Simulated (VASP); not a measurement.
## W3S: relaxation of the atoms with PBE

W3S, a slab with vacuum:

```
W S
1.0
     2.85472    0.00000    0.00000
     0.00000    2.85472    0.00000
     0.00000    0.00000   19.44464
W S
3 1
Direct
  0.50000 0.50000 0.20571
  0.00000 0.00000 0.30712
  0.50000 0.50000 0.40858
  0.66667 0.00000 0.50253
```

* Program: VASP 6.6.1
* Task: relaxation of the atoms
* Functional: PBE
* Potentials or basis: VASP PAW PBE potentials, release 64 (W_sv, S)
* Cutoff: 520 eV
* k mesh: 9 × 9 × 1
* Occupations: gaussian, width 0.1 eV
* Spin: no spin polarisation
* Dipole correction: yes
* Atoms held fixed (from 0): [0, 1, 2]
* Further INCAR settings: ALGO = Normal; EDIFF = 1e-07; IBRION = 2; EDIFFG = -0.025; NSW = 36
* Atoms held along some axes (from 0): atom 3 along a and b

The energy gained by relaxing is 0.1 meV/atom, the ionic steps are 3 and the band gap on the k mesh is zero (bands 24 and 25 overlap by 1.09 eV).

The path:
```csv
step,energy change (eV),largest force on free atoms (eV/Å),pressure (GPa)
1,0.0000,0.1191,-0.75
2,-0.0005,0.0437,-0.66
3,-0.0005,0.0031,-0.61
```

Final structure:
```yaml
crystal:
  lattice:
    - [2.85472, 0.00000, 0.00000]
    - [0.00000, 2.85472, 0.00000]
    - [0.00000, 0.00000, 19.44464]
  atoms:
    - { symbol: W, position: [0.50000, 0.50000, 0.20571] }
    - { symbol: W, position: [0.00000, 0.00000, 0.30712] }
    - { symbol: W, position: [0.50000, 0.50000, 0.40858] }
    - { symbol: S, position: [0.66667, 0.00000, 0.50208] }
```

Levels at points of the mesh, in eV from the Fermi level:
```csv
k point,band 20,band 21,band 22,band 23,band 24,band 25,band 26,band 27,band 28
"(0.00, 0.00, 0.00)",-1.73,-1.38,-0.88,-0.36,0.31,0.36,1.37,1.68,2.08
```

It took 6.2 min on 1 thread of Intel(R) Xeon(R) Processor (Emerald Rapids), with other jobs on the host, peak memory 0.34 GiB.

Caveat: spin-orbit coupling is left out, which moves the levels of the heavy elements.
